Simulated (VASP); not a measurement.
Here is a VASP 6.6.1 calculation.

The input INCAR:

```
SYSTEM = Si2W
PREC     = Accurate       ! precision mode
ENCUT    = 520            ! plane-wave cutoff, eV
EDIFF    = 1E-7           ! SCF threshold, eV
ISMEAR   = -1             ! smearing method
SIGMA    = 0.05           ! smearing width, eV
LREAL    = .FALSE.        ! projectors in reciprocal space
LASPH    = .TRUE.         ! aspherical terms in the spheres
NELM     = 150            ! most SCF steps
ALGO     = Normal         ! electronic algorithm
ISIF     = 2              ! what is computed and relaxed
LWAVE    = .FALSE.        ! write WAVECAR
LCHARG   = .FALSE.        ! write CHGCAR
LMAXMIX  = 4              ! l up to which the mixer works
LDAU     = .TRUE.         ! DFT+U
LDAUTYPE = 2            
LDAUL    = 2 -1           ! shell
LDAUU    = 3 0            ! U, eV
LDAUJ    = 0 0          
LDAUPRINT= 1            
GGA      = PS             ! functional
NBANDS   = 43             ! bands
```

The input KPOINTS:

```
Automatic mesh
0
G
  7 7 4
  0 0 0
```

The input POSCAR:

```
Si2W
1.0
    4.6168523821      0.0000000000      0.0000000000
   -2.3084261911      3.9983114484      0.0000000000
    0.0000000000      0.0000000000      6.6532220000
W Si
3 6
Direct
    0.5000000000      0.0000000000      0.5000000000
    0.5000000000      0.5000000000      0.8333333333
    0.0000000000      0.5000000000      0.1666666667
    0.3272520000      0.1636260000      0.1666666667
    0.8363740000      0.1636260000      0.8333333333
    0.1636260000      0.3272520000      0.5000000000
    0.6727480000      0.8363740000      0.1666666667
    0.1636260000      0.8363740000      0.8333333333
    0.8363740000      0.6727480000      0.5000000000
```

Potentials or basis: VASP PAW PBE potentials, release 64 (W_sv, Si).

Launch:

```console
$ cat potpaw_PBE.64/W_sv/POTCAR potpaw_PBE.64/Si/POTCAR > POTCAR
$ mpirun -np 1 vasp_std > vasp.out
```

(1) Predict the largest force.

(2) Estimate the band gap on the k mesh.

(3) What does it give for the pressure?

## Answers

(1) 0.023 eV/Å.

(2) 0.36 eV (least direct gap 0.84 eV).

(3) -2.7 GPa.

Caveat: the PAW data sets were made with another functional, which shifts forces and pressure a little; spin-orbit coupling is left out, which moves the levels of the heavy elements; the U is typed as a test and isn't derived for this compound.

Timing: the PBEsol+U single point behind this (9 atoms in its input) took 64 s on one MPI rank of Intel Xeon 6975P-C (Granite Rapids). The host was shared with other jobs, which can slow a run.
